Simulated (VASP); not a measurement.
A run of VASP 6.6.1 is set up as follows.

Contents of INCAR:

```
SYSTEM = ZnO
PREC = Accurate
ENCUT = 520
EDIFF = 1E-6
ISMEAR = -5
SIGMA = 0.05
LREAL = .False.
LASPH = .True.
NELM = 120
ALGO = Normal
ISIF = 2
LWAVE = .False.
LCHARG = .False.
LDIPOL = .True.
IDIPOL = 3
DIPOL = 0.5 0.5 0.377
GGA = PE
IVDW = 12
NBANDS = 26
GGA_COMPAT = .False.
NELMDL = -8
```

The input KPOINTS:

```
regular mesh
0
Gamma
  9 9 1
  0 0 0
```

File POSCAR:

```
ZnO
1.0
    3.2718507653      0.0000000000      0.0000000000
   -1.6359253827      2.8335058801      0.0000000000
    0.0000000000      0.0000000000     17.5000000000
Zn O
2 2
Direct
    0.3333333333      0.6666666667      0.2571428571
    0.3333333333      1.1666666667      0.4971428571
    0.6666666667      0.3333333333      0.2571428571
    0.0000000000      1.5000000000      0.4971428571
```

Potentials or basis: VASP PAW PBE potentials, release 64 (Zn, O).

Run with:

```console
$ cat potpaw_PBE.64/Zn/POTCAR potpaw_PBE.64/O/POTCAR > POTCAR
$ mpirun -np 1 vasp_std > vasp.out
```

(1) Predict the largest force.

(2) Predict the dispersion energy per atom.

(3) Predict the band gap on the k mesh.

Answers

(1) 0.071 eV/Å.

(2) -0.104 eV.

(3) 1.35 eV.

Cost: the PBE+D3(BJ) single point behind this (4 atoms in its input) took 3.7 min (wall time) on one MPI rank of Intel Xeon 8259CL. The host was shared with other jobs, which can slow a run.
